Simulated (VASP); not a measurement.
# GaAs in VASP: a series of runs

The runs below take GaAs through single point, with LDA.

All numbers are computed with VASP 6.6.1; they aren't measurements. Logs are shortened: lines on timing, memory, paths and dates and some standing lists are left out, and cuts for length are marked.

**1. The cell of the first run**

The cell holds a slab with vacuum, 2 atoms: a = 4.087 Å, b = 4.087 Å, c = 28.000 Å, α = 90.00°, β = 90.00°, γ = 120.00°.

**2. Single point, LDA**

Input file INCAR:

```
SYSTEM = GaAs
  PREC = Accurate
  ENCUT = 400
  EDIFF = 1E-6
  ISMEAR = 0
  SIGMA = 0.02
  LREAL = .False.
  LASPH = .True.
  NELM = 120
  ALGO = Normal
  ISIF = 2
  LWAVE = .False.
  LCHARG = .False.
  LDIPOL = .True.
  IDIPOL = 3
  DIPOL = 0.5 0.5 0.500
  NBANDS = 16
  GGA_COMPAT = .False.
  NELMDL = -8
```

Input file KPOINTS:

```
regular mesh
0
Gamma
  12 12 1
  0 0 0
```

Input file POSCAR:

```
GaAs
1.0
    4.0870000000      0.0000000000      0.0000000000
   -2.0435000000      3.5394458253      0.0000000000
    0.0000000000      0.0000000000     28.0000000000
Ga As
1 1
Direct
    0.3333333333      0.6666666667      0.5076607143
    0.6666666667      0.3333333333      0.4923392857
```

Potentials or basis: VASP PAW LDA potentials, release 64 (Ga_d, As).

Command:

```sh
> cat potpaw_LDA.64/Ga_d/POTCAR potpaw_LDA.64/As/POTCAR > POTCAR
> mpirun -np 1 vasp_std > vasp.out
```

OUTCAR:

```text
SYSTEM = GaAs
   PREC = Accurate
   ENCUT = 400
   EDIFF = 1E-6
   ISMEAR = 0
   LREAL = .False.
   LASPH = .True.
   NELM = 120
   ISIF = 2
   NELMDL = -8

 ion  position               nearest neighbor table
   1  0.333  0.667  0.508-   2 2.40   2 2.40   2 2.40
   2  0.667  0.333  0.492-   1 2.40   1 2.40   1 2.40

  LATTYP: Found a hexagonal cell.
 ALAT       =     4.0870000000
 C/A-ratio  =     6.8509909469

  Lattice vectors:

 A1 = (   4.0870000000,   0.0000000000,   0.0000000000)
 A2 = (  -2.0435000000,   3.5394458253,   0.0000000000)
 A3 = (   0.0000000000,   0.0000000000,  28.0000000000)

Analysis of symmetry for initial positions (statically):
=====================================================================
 Subroutine PRICEL returns:
 Original cell was already a primitive cell.

 Routine SETGRP: Setting up the symmetry group for a
 hexagonal supercell.

 Subroutine GETGRP returns: Found  6 space group operations
 (whereof  6 operations were pure point group operations)
 out of a pool of 24 trial point group operations.

The static configuration has the point symmetry C_3v.

Analysis of symmetry for dynamics (positions and initial velocities):
=====================================================================
 Subroutine PRICEL returns:
 Original cell was already a primitive cell.

 Routine SETGRP: Setting up the symmetry group for a
 hexagonal supercell.

 Subroutine GETGRP returns: Found  6 space group operations
 (whereof  6 operations were pure point group operations)
 out of a pool of 24 trial point group operations.

The dynamic configuration has the point symmetry C_3v.

 Subroutine INISYM returns: Found  6 space group operations
 (whereof  6 operations are pure point group operations),
 and found     1 'primitive' translations

----------------------------------------------------------------------------------------

                                     Primitive cell

  volume of cell :     405.0400

  direct lattice vectors                    reciprocal lattice vectors
     4.087000000  0.000000000  0.000000000     0.244678248  0.141265052  0.000000000
    -2.043500000  3.539445825  0.000000000     0.000000000  0.282530105  0.000000000
     0.000000000  0.000000000 28.000000000     0.000000000  0.000000000  0.035714286

[... 80 lines left out ...]
   NSW    =      0    number of steps for IOM
   IBRION =     -1    ionic relax: 0-MD 1-quasi-New 2-CG
   NFREE  =      0    steps in history (QN), initial steepest desc. (CG)
   ISIF   =      2    stress and relaxation
   ISYM   =      2    0-nonsym 1-usesym 2-fastsym
   POTIM  = 0.5000    time-step for ionic-motion
   TEBEG  =    0.0;   TEEND  =   0.0 temperature during run
   PSTRESS=    0.0 pullay stress
   NELECT =      18.0000    total number of electrons
   NUPDOWN=      -1.0000    fix difference up-down
   EMIN   =  10.00;   EMAX   =-10.00  energy-range for DOS
   EFERMI =   0.00;   METHOD = LEGACY
   ISMEAR =     0;   SIGMA  =   0.02  broadening in eV -4-tet -1-fermi 0-gaus
   EFERMI_NEDOS =   21; number of points for ismear=-14 and -15
   IALGO  =     38    algorithm
   IMIX   =      4    mixing-type and parameters
     AMIX     =   0.40;   BMIX     =  1.00
     AMIX_MAG =   1.60;   BMIX_MAG =  1.00
  volume/ion in A,a.u.               =     202.52      1366.67
  Fermi-wavevector in a.u.,A,eV,Ry     =   0.579873  1.095801  4.574998  0.336253
  Thomas-Fermi vector in A             =   1.623755
   LORBIT       =      0    0 simple, 1 ext, 2 COOP (PROOUT), +10 PAW based schemes
   GGA     = CA    functional components
   LHFCALC =     F    Hartree Fock is set to
   AEXX    =    0.0000 exact exchange contribution
   IVDW    =     0    specifies the selected vdW correction
   LEPSILON=     F    determine dielectric tensor
   LRPA    =     F    only Hartree local field effects (RPA)
 non-spin polarized calculation
 Gauss-broadening in eV      SIGMA  =   0.02
  energy-cutoff  :      400.00
  volume of cell :      405.04
 maximum number of plane-waves:      7423
 NGX is ok and might be reduce to    28
   NGX = 13   NGY = 13   NGZ = 91

 dipolmoment           0.000000      0.000000      0.000002 electrons x Angstroem

 number of electron      18.0000005 magnetization

 dipolmoment           0.000000      0.000000     -0.042083 electrons x Angstroem

 Free energy of the ion-electron system (eV)
  ---------------------------------------------------
  ext. energy  EPLUGINS =         0.00000000
  ---------------------------------------------------
  free energy    TOTEN  =        -8.49135822 eV

  energy without entropy =       -8.49135822  energy(sigma->0) =       -8.49135822

 E-fermi :  -4.3179     XC(G=0):  -1.6113

 val. band max:       -4.4378190294   @ k =   0.3333   0.3333   0.0000
 cond. band min:      -4.0956689509   @ k =   0.0000   0.0000   0.0000
 fundamental gap:      0.3421500785
 Fermi energy:        -4.3178975624

 k-point     1 :       0.0000    0.0000    0.0000
  band No.  band energies     occupation
      1     -19.2880      2.00000
      2     -19.1890      2.00000
      3     -19.1890      2.00000
      4     -19.1458      2.00000
      5     -19.1458      2.00000
      6     -15.7380      2.00000
[... 338 lines left out ...]
      3     -19.1783      2.00000
      4     -19.1545      2.00000
      5     -19.1268      2.00000
      6     -14.1411      2.00000
[... 8 lines left out ...]
     15       3.1733      0.00000
     16       3.6260      0.00000

------------------------ aborting loop because EDIFF is reached ----------------------------------------

 vacuum level on the upper side and lower side of the slab       (xc-potential included)        -0.264         0.251

  FORCE on cell =-STRESS in cart. coord.  units (eV):
  Direction    XX          YY          ZZ          XY          YZ          ZX
  --------------------------------------------------------------------------------------
  -------------------------------------------------------------------------------------
  Total       -1.9523855     -1.9523855     -0.0237618     -0.0000000      0.0000000      0.0000000
  in kB       -7.7228610     -7.7228610     -0.0939921     -0.0000000      0.0000000      0.0000000
  external PRESSURE =      -5.1799047 kB  Pullay stress =       0.0000000 kB

 VOLUME and BASIS-vectors are now :
 -----------------------------------------------------------------------------
  energy-cutoff  :      400.00
  volume of cell :      405.04
      direct lattice vectors                 reciprocal lattice vectors
     4.087000000  0.000000000  0.000000000     0.244678248  0.141265052  0.000000000
    -2.043500000  3.539445825  0.000000000     0.000000000  0.282530105  0.000000000
     0.000000000  0.000000000 28.000000000     0.000000000  0.000000000  0.035714286

 POSITION                                       TOTAL-FORCE (eV/Angst)
 -----------------------------------------------------------------------------------
     -0.00000      2.35963     14.21450        -0.000000     -0.000000      0.084256
      2.04350      1.17982     13.78550         0.000000      0.000000     -0.084256
 -----------------------------------------------------------------------------------
    total drift:                               -0.000000     -0.000001      0.000700

  FREE ENERGIE OF THE ION-ELECTRON SYSTEM (eV)
  ---------------------------------------------------
  free  energy   TOTEN  =        -8.4913582243 eV

  energy  without entropy=       -8.4913582243  energy(sigma->0) =       -8.49135822

 vacuum level on the upper side and lower side of the slab         0.723         1.250
```

stdout:

```text
POSCAR found type information on POSCAR GaAs
 POSCAR found :  2 types and       2 ions
 scaLAPACK will be used
 LDA part: xc-table for (Slater(with rela. corr.)+CA(PZ))
 , standard interpolation
 POSCAR, INCAR and KPOINTS ok, starting setup
 FFT: planning ... GRIDC
 FFT: planning ... GRID_SOFT
 FFT: planning ... GRID
 WAVECAR not read
 entering main loop
```

It took 1.9 min on 1 thread of Intel Xeon 8481C, shared host; peak memory 0.34 GiB.

What came out:

```
Free energy            : -8.4914 eV
Largest force          : 0.084 eV/Å
Band gap on the k mesh : 0.34 eV (least direct gap 0.86 eV)
```

Forces in eV/Å, atoms in the order of the input:
```
Ga   0.000  0.000  0.084
As   0.000  0.000 -0.084
```

Caveat: semilocal functionals underestimate gaps, and a narrow one can read as zero.

**3. Single point, LDA**

Input file INCAR:

```
SYSTEM = GaAs
PREC     = Accurate       ! precision mode
ENCUT    = 400            ! plane-wave cutoff, eV
EDIFF    = 1E-6           ! SCF threshold, eV
ISMEAR   = 0              ! smearing method
SIGMA    = 0.02           ! smearing width, eV
LREAL    = .FALSE.        ! projectors in reciprocal space
LASPH    = .TRUE.         ! aspherical terms in the spheres
NELM     = 120            ! most SCF steps
ALGO     = Normal         ! electronic algorithm
ISIF     = 2              ! what is computed and relaxed
LWAVE    = .FALSE.        ! write WAVECAR
LCHARG   = .FALSE.        ! write CHGCAR
LDIPOL   = .TRUE.       
IDIPOL   = 3            
DIPOL    = 0.5 0.5 0.500
NBANDS   = 16             ! bands
GGA_COMPAT= .FALSE.      
NELMDL   = -8
```

Input file KPOINTS:

```
Automatic mesh
0
G
  12 12 1
  0 0 0
```

Input file POSCAR:

```
GaAs
1.0
    4.0870000000      0.0000000000      0.0000000000
   -2.0435000000      3.5394458253      0.0000000000
    0.0000000000      0.0000000000     28.0000000000
Ga As
1 1
Direct
    0.3333333333      0.6666666667      0.5101964286
    0.6666666667      0.3333333333      0.4898035714
```

Potentials or basis: VASP PAW LDA potentials, release 64 (Ga_d, As).

Command:

```sh
> cat potpaw_LDA.64/Ga_d/POTCAR potpaw_LDA.64/As/POTCAR > POTCAR
> mpirun -np 1 vasp_std > vasp.out
```

OUTCAR:

```text
SYSTEM = GaAs
   PREC = Accurate
   ENCUT = 400
   EDIFF = 1E-6
   ISMEAR = 0
   LREAL = .FALSE.
   LASPH = .TRUE.
   NELM = 120
   ISIF = 2
   NELMDL = -8

 ion  position               nearest neighbor table
   1  0.333  0.667  0.510-   2 2.43   2 2.43   2 2.43
   2  0.667  0.333  0.490-   1 2.43   1 2.43   1 2.43

  LATTYP: Found a hexagonal cell.
 ALAT       =     4.0870000000
 C/A-ratio  =     6.8509909469

  Lattice vectors:

 A1 = (   4.0870000000,   0.0000000000,   0.0000000000)
 A2 = (  -2.0435000000,   3.5394458253,   0.0000000000)
 A3 = (   0.0000000000,   0.0000000000,  28.0000000000)

Analysis of symmetry for initial positions (statically):
=====================================================================
 Subroutine PRICEL returns:
 Original cell was already a primitive cell.

 Routine SETGRP: Setting up the symmetry group for a
 hexagonal supercell.

 Subroutine GETGRP returns: Found  6 space group operations
 (whereof  6 operations were pure point group operations)
 out of a pool of 24 trial point group operations.

The static configuration has the point symmetry C_3v.

Analysis of symmetry for dynamics (positions and initial velocities):
=====================================================================
 Subroutine PRICEL returns:
 Original cell was already a primitive cell.

 Routine SETGRP: Setting up the symmetry group for a
 hexagonal supercell.

 Subroutine GETGRP returns: Found  6 space group operations
 (whereof  6 operations were pure point group operations)
 out of a pool of 24 trial point group operations.

The dynamic configuration has the point symmetry C_3v.

 Subroutine INISYM returns: Found  6 space group operations
 (whereof  6 operations are pure point group operations),
 and found     1 'primitive' translations

[... 112 lines left out ...]
   LORBIT       =      0    0 simple, 1 ext, 2 COOP (PROOUT), +10 PAW based schemes
   GGA     = CA    functional components
   LHFCALC =     F    Hartree Fock is set to
   AEXX    =    0.0000 exact exchange contribution
   IVDW    =     0    specifies the selected vdW correction
   LEPSILON=     F    determine dielectric tensor
   LRPA    =     F    only Hartree local field effects (RPA)
 non-spin polarized calculation
 Gauss-broadening in eV      SIGMA  =   0.02
  energy-cutoff  :      400.00
  volume of cell :      405.04
 maximum number of plane-waves:      7423
 NGX is ok and might be reduce to    28
   NGX = 13   NGY = 13   NGZ = 91

 dipolmoment           0.000000      0.000000      0.000003 electrons x Angstroem

 number of electron      18.0000004 magnetization

 dipolmoment           0.000000      0.000000     -0.054720 electrons x Angstroem

 Free energy of the ion-electron system (eV)
  ---------------------------------------------------
  ext. energy  EPLUGINS =         0.00000000
  ---------------------------------------------------
  free energy    TOTEN  =        -8.48263353 eV

  energy without entropy =       -8.48263353  energy(sigma->0) =       -8.48263353

 E-fermi :  -4.3481     XC(G=0):  -1.6172

 val. band max:       -4.4573326435   @ k =   0.3333   0.3333   0.0000
 cond. band min:      -3.7294000631   @ k =   0.0000   0.0000   0.0000
 fundamental gap:      0.7279325804
 Fermi energy:        -4.3481174786

 k-point     1 :       0.0000    0.0000    0.0000
  band No.  band energies     occupation
      1     -19.0798      2.00000
      2     -18.9903      2.00000
      3     -18.9903      2.00000
      4     -18.9367      2.00000
      5     -18.9367      2.00000
      6     -15.5302      2.00000
[... 338 lines left out ...]
      3     -18.9897      2.00000
      4     -18.9472      2.00000
      5     -18.9131      2.00000
      6     -13.9523      2.00000
[... 8 lines left out ...]
     15       3.2890      0.00000
     16       3.5142      0.00000

------------------------ aborting loop because EDIFF is reached ----------------------------------------

 vacuum level on the upper side and lower side of the slab       (xc-potential included)        -0.342         0.329

  FORCE on cell =-STRESS in cart. coord.  units (eV):
  Direction    XX          YY          ZZ          XY          YZ          ZX
  --------------------------------------------------------------------------------------
  -------------------------------------------------------------------------------------
  Total       -2.1720337     -2.1720337     -0.1951332     -0.0000000      0.0000000      0.0000000
  in kB       -8.5917018     -8.5917018     -0.7718694     -0.0000000      0.0000000      0.0000000
  external PRESSURE =      -5.9850910 kB  Pullay stress =       0.0000000 kB

 VOLUME and BASIS-vectors are now :
 -----------------------------------------------------------------------------
  energy-cutoff  :      400.00
  volume of cell :      405.04
      direct lattice vectors                 reciprocal lattice vectors
     4.087000000  0.000000000  0.000000000     0.244678248  0.141265052  0.000000000
    -2.043500000  3.539445825  0.000000000     0.000000000  0.282530105  0.000000000
     0.000000000  0.000000000 28.000000000     0.000000000  0.000000000  0.035714286

 POSITION                                       TOTAL-FORCE (eV/Angst)
 -----------------------------------------------------------------------------------
     -0.00000      2.35963     14.28550         0.000000     -0.000000     -0.237716
      2.04350      1.17982     13.71450        -0.000000      0.000000      0.237716
 -----------------------------------------------------------------------------------
    total drift:                               -0.000000      0.000000      0.001034

  FREE ENERGIE OF THE ION-ELECTRON SYSTEM (eV)
  ---------------------------------------------------
  free  energy   TOTEN  =        -8.4826335297 eV

  energy  without entropy=       -8.4826335297  energy(sigma->0) =       -8.48263353

 vacuum level on the upper side and lower side of the slab         0.626         1.313
```

OSZICAR:

```text
N       E                     dE             d eps       ncg     rms          rms(c)
DAV:   1     0.688198614467E+02    0.68820E+02   -0.62367E+03   760   0.641E+02
DAV:   2    -0.198755949959E+01   -0.70807E+02   -0.68340E+02   784   0.153E+02
DAV:   3    -0.856540633478E+01   -0.65778E+01   -0.65435E+01   768   0.482E+01
[... 17 lines left out ...]
DAV:  21    -0.848261743384E+01   -0.20565E-04   -0.10204E-06   632   0.370E-03    0.579E-04
DAV:  22    -0.848262660881E+01   -0.91750E-05   -0.29586E-07   576   0.162E-03    0.444E-04
DAV:  23    -0.848263128788E+01   -0.46791E-05   -0.14265E-07   568   0.124E-03    0.121E-04
DAV:  24    -0.848263312236E+01   -0.18345E-05   -0.29830E-08   600   0.686E-04    0.128E-04
DAV:  25    -0.848263352965E+01   -0.40729E-06   -0.44626E-09   600   0.472E-04
   1 F= -.84826335E+01 E0= -.84826335E+01  d E =-.175595E-16
```

stdout:

```text
POSCAR found type information on POSCAR GaAs
 POSCAR found :  2 types and       2 ions
 scaLAPACK will be used
 LDA part: xc-table for (Slater(with rela. corr.)+CA(PZ))
 , standard interpolation
 POSCAR, INCAR and KPOINTS ok, starting setup
 FFT: planning ... GRIDC
 FFT: planning ... GRID_SOFT
 FFT: planning ... GRID
 WAVECAR not read
 entering main loop
```

Wall time 2 min (1 thread of Intel Xeon 8481C, shared host); peak memory 0.34 GiB.

What came out:

| Item | Value |
| --- | --- |
| Free energy | -8.4826 eV |
| Largest force | 0.238 eV/Å |
| Band gap on the k mesh | 0.73 eV (least direct gap 0.95 eV) |

Forces on the atoms (eV/Å):
```
Ga   0.000  0.000 -0.238
As   0.000  0.000  0.238
```

Caveat: semilocal functionals underestimate gaps, and a narrow one can read as zero.
